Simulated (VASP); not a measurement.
# TaSi10N16 (a cell with a defect) in VASP: a series of runs, part 2 of 3

VASP 6.6.1. The steps go on from the part before.

## Step 3: Single point, PBE

INCAR

```
PREC = Accurate
ENCUT = 520
EDIFF = 1E-6
ISMEAR = -1
SIGMA = 0.01
LREAL = False
LASPH = True
NELM = 120
ALGO = Normal
ISIF = 2
LWAVE = False
LCHARG = False
GGA = PE
NELECT = 134.0
NBANDS = 84
GGA_COMPAT = False
```

KPOINTS

```
Automatic mesh
0
Gamma
  1 1 1
```

POSCAR

```
TaSi10N16
1.0
    7.6633883300      0.0000000000      0.0000000000
   -3.8316941700      6.6366889800      0.0000000000
    0.0000000000      0.0000000000      5.8522780000
Si Ta N
10 1 16
Direct
    0.2292550074      0.8157753473      0.3625496233
    0.8174521155      0.5891241290      0.1247310214
    0.1731219840      0.4029078890      0.3702445247
    0.5949417378      0.7741514731      0.3736684524
    0.7610836768      0.1885274558      0.1246854384
    0.2292658244      0.8156614062      0.8869274409
    0.8346301225      0.6046494758      0.6247313898
    0.1731250661      0.4028049328      0.8789232358
    0.5949878553      0.7741357534      0.8757322404
    0.7797187308      0.1830973925      0.6247072561
    0.3973917420      0.2257154638     -0.3754173231
    0.3360465106      0.6600677934      0.3801368542
    0.6744597869      0.3443514801      0.1249225471
    0.9654768500      0.6816291119      0.3731585501
    0.3069496179      0.9392968395      0.1247066133
    0.6778785163      0.7185897267      0.1247238636
    0.3071573508      0.2865451848      0.3663273549
    0.0271380943      0.3395857498      0.1245804028
    0.7091200002      0.0378543084      0.3770002967
    0.3361117350      0.6599848037      0.8692275804
    0.6945687040      0.3488053489      0.6249036477
    0.9655096122      0.6816428953      0.8763042423
    0.2902677274      0.9335937263      0.6247515870
    0.6725397566      0.7070823540      0.6247006429
    0.3070807504      0.2863499441      0.8828930848
    0.0344611585      0.3432397047      0.6246079591
    0.7091534038      0.0378492500      0.8723906940
```

Potentials or basis: VASP PAW PBE potentials, release 64 (Si, Ta_pv, N).

The run is started by

```bash
> cat potpaw_PBE.64/Si/POTCAR potpaw_PBE.64/Ta_pv/POTCAR potpaw_PBE.64/N/POTCAR > POTCAR
> mpirun -np 1 vasp_gam > vasp.out
```

OUTCAR:

```text
PREC = Accurate
   ENCUT = 520
   EDIFF = 1E-6
   ISMEAR = -1
   LREAL = False
   LASPH = True
   NELM = 120
   ISIF = 2
   GGA = PE
   NELECT = 134.0

 ion  position               nearest neighbor table
   1  0.229  0.816  0.363-  15 1.62  23 1.72  14 1.75  12 1.76   6 2.78   3 2.97   4 2.98   7 3.04
                             6 3.07   2 3.07  11 3.14
   2  0.817  0.589  0.125-  13 1.63  14 1.76  22 1.76  16 1.79   5 2.88   7 2.93   7 2.93   6 3.07
                             1 3.07   9 3.08   4 3.08
   3  0.173  0.403  0.370-  17 1.66  12 1.73  18 1.74  26 1.75   8 2.88   1 2.97   8 2.98  10 3.01
                            11 3.06   4 3.06   5 3.09
[... 340 lines left out ...]
  in kB      272.8863994    216.3542942    325.2001212    -11.5490040      0.0723187      0.0005334
  external PRESSURE =     271.4802716 kB  Pullay stress =       0.0000000 kB

 VOLUME and BASIS-vectors are now :
 -----------------------------------------------------------------------------
  energy-cutoff  :      520.00
  volume of cell :      297.64
      direct lattice vectors                 reciprocal lattice vectors
     7.663388330  0.000000000  0.000000000     0.130490582  0.075338772  0.000000000
    -3.831694170  6.636688980  0.000000000     0.000000000  0.150677545  0.000000000
     0.000000000  0.000000000  5.852278000     0.000000000  0.000000000  0.170873632

 POSITION                                       TOTAL-FORCE (eV/Angst)
 -----------------------------------------------------------------------------------
     -1.36893      5.41405      2.12174        -0.012110     -0.009768      0.026649
      4.00711      3.90983      0.72996        -0.005820      0.041415      0.002063
     -0.21712      2.67397      2.16677        -0.028782      0.008770     -0.001767
      1.59296      5.13780      2.18681         0.013382      0.002556      0.006888
      5.11010      1.25120      0.72969         0.013121     -0.024548      0.002865
     -1.36841      5.41329      5.19055        -0.012652      0.000521     -0.029363
[... 19 lines left out ...]
     -1.05110      2.27798      3.65538         0.026964     -0.003230     -0.001258
      5.28949      0.25119      5.10547        -0.002070     -0.001254      0.000236
 -----------------------------------------------------------------------------------
    total drift:                                0.000648      0.000095     -0.000060

  FREE ENERGIE OF THE ION-ELECTRON SYSTEM (eV)
  ---------------------------------------------------
  free  energy   TOTEN  =      -197.8587412607 eV

  energy  without entropy=     -197.8587412607  energy(sigma->0) =     -197.85874126
```

OSZICAR:

```text
N       E                     dE             d eps       ncg     rms          rms(c)
DAV:   1     0.131320765798E+04    0.13132E+04   -0.76817E+04   176   0.157E+03
DAV:   2    -0.106180751040E+03   -0.14194E+04   -0.13376E+04   244   0.388E+02
DAV:   3    -0.237557319520E+03   -0.13138E+03   -0.13006E+03   200   0.124E+02
DAV:   4    -0.240955874952E+03   -0.33986E+01   -0.33881E+01   200   0.215E+01
DAV:   5    -0.241041291232E+03   -0.85416E-01   -0.85383E-01   200   0.333E+00    0.550E+01
DAV:   6    -0.198522875416E+03    0.42518E+02   -0.17898E+02   192   0.418E+01    0.212E+01
DAV:   7    -0.198145513333E+03    0.37736E+00   -0.11625E+01   200   0.125E+01    0.138E+01
DAV:   8    -0.197862640783E+03    0.28287E+00   -0.10087E+00   200   0.420E+00    0.569E+00
DAV:   9    -0.197850044131E+03    0.12597E-01   -0.23132E-01   200   0.199E+00    0.848E-01
DAV:  10    -0.197854983337E+03   -0.49392E-02   -0.45768E-02   200   0.820E-01    0.515E-01
DAV:  11    -0.197856987611E+03   -0.20043E-02   -0.72593E-03   200   0.348E-01    0.266E-01
DAV:  12    -0.197858440206E+03   -0.14526E-02   -0.21966E-03   192   0.169E-01    0.683E-02
DAV:  13    -0.197858654548E+03   -0.21434E-03   -0.30636E-04   208   0.714E-02    0.319E-02
DAV:  14    -0.197858716097E+03   -0.61549E-04   -0.81297E-05   192   0.339E-02    0.124E-02
DAV:  15    -0.197858735523E+03   -0.19426E-04   -0.19637E-05   200   0.158E-02    0.644E-03
DAV:  16    -0.197858740492E+03   -0.49690E-05   -0.48251E-06   176   0.731E-03    0.266E-03
DAV:  17    -0.197858741261E+03   -0.76863E-06   -0.83328E-07   144   0.356E-03
   1 F= -.19785874E+03 E0= -.19785874E+03  d E =-.164507E-15
```

Wall time 24 s (1 thread of AMD EPYC 9R45 (Zen 5), shared host); peak memory 0.37 GiB.

Results:

| Item | Value |
| --- | --- |
| Free energy | -197.8587 eV |
| Largest force | 0.193 eV/Å |

Forces on the atoms (eV/Å):
```
Si  -0.012 -0.010  0.027
Si  -0.006  0.041  0.002
Si  -0.029  0.009 -0.002
Si   0.013  0.003  0.007
Si   0.013 -0.025  0.003
Si  -0.013  0.001 -0.029
Si  -0.005  0.002  0.001
Si  -0.029  0.012  0.007
Si   0.014  0.006 -0.005
Si  -0.014  0.002 -0.002
Ta   0.134 -0.060  0.001
N   -0.019  0.003 -0.005
N   -0.006  0.001 -0.003
N    0.022  0.012  0.000
N    0.003 -0.016  0.000
N   -0.001 -0.008 -0.003
N   -0.094  0.039 -0.162
N    0.023  0.002  0.001
N   -0.001  0.000  0.001
N   -0.029  0.004  0.006
N    0.083  0.045 -0.003
N    0.017  0.006  0.000
N    0.008 -0.119 -0.003
N   -0.003  0.012 -0.001
N   -0.094  0.042  0.163
N    0.027 -0.003 -0.001
N   -0.002 -0.001  0.000
```

Caveat: the k points lie up to 1.07 Å⁻¹ apart; the cell carries a net charge on a neutralising background, which shifts energy and pressure; the cell is charged against a uniform background, so pressure and absolute levels hang on convention.

[end of part 2 of 3]
